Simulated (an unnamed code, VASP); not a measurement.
**Ta2Mo in VASP and in the unnamed code**

```
Ta Mo
1.0
     4.77148    0.00000    0.00000
     0.00000    4.77148    0.00000
     0.00000    0.00000    4.77148
Ta Mo
4 2
Direct
  0.25000 0.25000 0.25000
  0.25000 0.75000 0.75000
  0.75000 0.75000 0.25000
  0.75000 0.25000 0.75000
  0.00000 0.00000 0.00000
  0.50000 0.50000 0.50000
```

Alike in both runs: task relaxation of cell and atoms; functional PBE; k mesh 4 × 4 × 4; occupations gaussian, width 0.1 eV; no spin polarisation.

|  | VASP | unnamed code |
| --- | --- | --- |
| version | VASP 6.6.1 | unnamed code |
| potentials or method | VASP PAW PBE potentials, release 64 (Ta_pv, Mo_sv), cutoff 600 eV | scalar-relativistic, plane waves, PAW |
| valence electrons in the cell | 72 | 80 |

|  | VASP | unnamed code | unnamed code less VASP |
| --- | --- | --- | --- |
| gap on the k mesh at the Fermi level, each at its own relaxed structure (eV) | none | none | - |
| relaxed volume (Å³/atom) | 26.31 | 26.18 | -0.133 |
| relaxed length of the cell vector where the two differ most in proportion (Å) | 5.405 | 5.396 | -0.0091 |

A gap of «none» marks a metal or a gap that the smearing closes. VASP's potentials hold 72 valence electrons a cell and the unnamed code's 80, so a difference there can come from the potentials and not from the codes.

Neither program's run includes spin-orbit coupling. Noted on VASP's run: the volume moved by over 15 %.

Time and hardware:

- unnamed code: 26 s of wall time on 1 thread of an Arm Neoverse V1, started by `dft run input.yaml --threads 1 --pin off --max-ram 2560MiB --backend cpu --events-out ev --progress --plain --runs-dir out`.

Each run was timed once on a shared host, so it is rough. The unnamed code's time covers its whole relaxation, of 6 steps. The unnamed code was a development build.
